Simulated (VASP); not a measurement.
Wanted: the native input for a VASP 6.6.1 run.

| Property | Result |
| --- | --- |
| Task | single point |
| Functional | PBE |
| Potentials or basis | VASP PAW PBE potentials, release 64 (Rh_pv, H) |
| Cutoff | 520 eV |
| k mesh | 8 × 8 × 8 |
| Occupations | gaussian, width 0.1 eV |
| Spin | no spin polarisation |
| Dipole correction | no |
| Further INCAR settings | ALGO = Fast; EDIFF = 1e-06; NBANDS = 70 |

The structure of HRh8 lies in POSCAR:

```
HRh8
1.0
    0.0000000000      3.8735913834      3.8735913834
    3.8735913834      0.0000000000      3.8735913834
    3.8735913834      3.8735913834      0.0000000000
Rh H
8 1
Direct
   -0.0050267018     -0.0050267018     -0.0050267018
   -0.0050267018     -0.0050267018      0.5150801053
   -0.0050267018      0.5150801053     -0.0050267018
    0.0003752252      0.4998749249      0.4998749249
    0.5150801053     -0.0050267018     -0.0050267018
    0.4998749249      0.0003752252      0.4998749249
    0.4998749249      0.4998749249      0.0003752252
    0.4998749249      0.4998749249      0.4998749249
    0.1250000000      0.1250000000      0.1250000000
```

These files were run (other wordings do the same):

INCAR

```
PREC = Accurate
ENCUT = 520
EDIFF = 1E-6
ISMEAR = 0
SIGMA = 0.1
LREAL = F
LASPH = T
NELM = 60
ALGO = Fast
ISIF = 2
LWAVE = F
LCHARG = F
GGA = PE
NBANDS = 70
```

KPOINTS

```
Automatic mesh
0
Gamma
  8 8 8
```

Potentials or basis: VASP PAW PBE potentials, release 64 (Rh_pv, H).

Run with:

```console
$ cat potpaw_PBE.64/Rh_pv/POTCAR potpaw_PBE.64/H/POTCAR > POTCAR
$ mpirun -np 1 vasp_std > vasp.out
```

Results of the run:

```json
{"Pressure": "0.1 GPa", "Largest force": "0.011 eV/Å", "Band gap on the k mesh": "zero (an odd number of electrons rules out a gap without spin polarisation)"}
```

Wall time 2.7 min on 1 thread of Intel(R) Xeon(R) 6975P-C (Granite Rapids), on a shared host, peak memory 0.35 GiB.
